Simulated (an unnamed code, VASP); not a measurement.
# SnO: VASP beside the unnamed code

```
CELL_PARAMETERS angstrom
3.79860 0.00000 0.00000
0.00000 3.79860 0.00000
0.00000 0.00000 4.74398
ATOMIC_POSITIONS crystal
Sn 0.50000 0.00000 0.24641
Sn 0.00000 0.50000 0.75359
O 0.00000 0.00000 0.00000
O 0.50000 0.50000 0.00000
```

Change from the starting cell: z stretched by -2 %, ions relaxed.

Alike in both runs: functional PBE; k mesh 12 × 12 × 10; occupations fermi-dirac, width 0.05 eV; no spin polarisation.

The unnamed code relaxed the structure, and its values are those at the end. VASP's run is a single point on that final structure, the one shown.

|  | VASP | unnamed code |
| --- | --- | --- |
| version | VASP 6.6.1 | unnamed code |
| potentials or method | VASP PAW PBE potentials, release 64 (Sn_d, O) | plane-wave PAW, scalar-relativistic |
| plane-wave cutoff (eV) | 520 | 420 |
| valence electrons in the cell | 40 | 40 |

|  | VASP | unnamed code | unnamed code less VASP |
| --- | --- | --- | --- |
| pressure (GPa) | 3.9 | 3.7 | -0.23 |
| rms of the force components (eV/Å) | 0.034 | 0.001 | -0.0334 |

The unnamed code's warnings: stress scf threshold loose.

Cost of the runs:

|  | VASP | unnamed code |
| --- | --- | --- |
| wall time | not given | 28 s |
| run on | 1 core | 1 thread |
| processor | AMD EPYC (Zen 3) | Intel Xeon 6975P-C (Granite Rapids) |
| launch command | `mpirun -np 1 vasp_std > vasp.out` | `dft run input.yaml --threads 1 --pin off --max-ram 3072MiB --backend cpu --events-out ev --progress --plain --runs-dir out` |

Each run was timed once on a shared host, so it is rough. The unnamed code's time covers its whole relaxation, of 4 steps. The unnamed code was a development build. These times show the scale of the cost.
